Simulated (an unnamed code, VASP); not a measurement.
## One calculation of SrTe, two programs

POSCAR

```
SrTe
1.0
    0.0000000000      3.6689593246      3.6689593246
    3.6689593246      0.0000000000      3.6689593246
    3.6689593246      3.6689593246      0.0000000000
Sr Te
1 1
Direct
    0.0000000000      0.0000000000      0.0000000000
    0.2500000000      0.2500000000      0.2500000000
```

File INCAR.step1:

```
PREC     = Accurate       # precision mode
ENCUT    = 550            # plane-wave cutoff, eV
ISMEAR   = 0              # smearing method
SIGMA    = 0.01           # smearing width, eV
LREAL    = False          # projectors in reciprocal space
LASPH    = True           # aspherical terms in the spheres
NELM     = 120            # most SCF steps
NBANDS   = 15             # bands
GGA      = PE             # functional
ALGO     = Normal         # electronic algorithm
EDIFF    = 1E-5           # SCF threshold, eV
LWAVE    = True           # write WAVECAR
LCHARG   = False          # write CHGCAR
GGA_COMPAT= False
```

Contents of INCAR.step2:

```
PREC     = Accurate       # precision mode
ENCUT    = 550            # plane-wave cutoff, eV
EDIFF    = 1E-6           # SCF threshold, eV
ISMEAR   = 0              # smearing method
SIGMA    = 0.01           # smearing width, eV
LREAL    = False          # projectors in reciprocal space
LASPH    = True           # aspherical terms in the spheres
NELM     = 120            # most SCF steps
ALGO     = Normal         # electronic algorithm
ISIF     = 2              # what is computed and relaxed
LWAVE    = False          # write WAVECAR
LCHARG   = False          # write CHGCAR
METAGGA  = R2SCAN         # meta-GGA
LMIXTAU  = True         
NBANDS   = 15             # bands
ISTART   = 1            
GGA_COMPAT= False
```

File KPOINTS:

```
regular mesh
0
Gamma
  6 6 6
```

Input for the unnamed code:

```yaml
crystal:
  lattice:
    - [0.0, 3.6689593246, 3.6689593246]
    - [3.6689593246, 0.0, 3.6689593246]
    - [3.6689593246, 3.6689593246, 0.0]
  atoms:
    - { symbol: Sr, position: [0.0, 0.0, 0.0] }
    - { symbol: Te, position: [0.25, 0.25, 0.25] }
kpoints:
  mp_grid: { grid: [6, 6, 6] }
  band_path:
    path:
      - [0.0, 0.0, 0.0]
      - [-0.5, -0.5, 0.0]
      - [-0.375, -0.375, 0.25]
      - [-0.375, 0.0, 0.375]
      - [0.0, 0.0, 0.5]
      - [-0.5, -0.25, 0.25]
      - [0.0, 0.5, 0.5]
    npoints: 1
hamiltonian:
  xc: r2scan
scf:
  occupations: { method: fixed }
  n_extra_bands: 4
output:
  forces: true
  stress: true
  eigenvalues: true
```

Change from the starting cell: hydrostatic strain -1.5%.

Alike in both runs: task single point; functional r2SCAN; k mesh 6 × 6 × 6; no spin polarisation.

|  | VASP | unnamed code |
| --- | --- | --- |
| version | VASP 6.6.1 | unnamed code |
| potentials or method | VASP PAW PBE potentials, release 64 (Sr_sv, Te) | plane waves, PAW |
| plane-wave cutoff (eV) | 550 | 500 |
| occupations | gaussian, width 0.01 eV | fixed |
| valence electrons in the cell | 16 | 26 |

The unnamed code gave:

| Item | Value |
| --- | --- |
| gap on the k mesh at the Fermi level (eV) | 3.33 |
| pressure (GPa) | 1.1 |

Question: Which values does VASP return?

Answer: gap on the k mesh at the Fermi level (eV): 3.34; pressure (GPa): 1.2.

VASP's potentials were made for PBE, not for r2SCAN. VASP's potentials hold 16 valence electrons a cell and the unnamed code's 26, so a difference there can come from the potentials and not from the codes.

Spin-orbit coupling is off throughout.

Cost of the runs:

|  | unnamed code | VASP |
| --- | --- | --- |
| wall time | 2.7 s | not given |
| run on | 4 threads | 1 core |
| processor | Arm Neoverse V1 | Intel Xeon Platinum 8559C (Emerald Rapids) |
| launch command | `dft run input.yaml --threads 4 --pin off --max-ram 4608MiB --backend cpu --events-out ev --progress --plain --runs-dir out` | `mpirun -np 1 vasp_std > vasp.out` |

Each time is that of a single run on a host shared with other jobs, which can slow it. A run may also have computed things that aren't shown. The unnamed code was a development build.
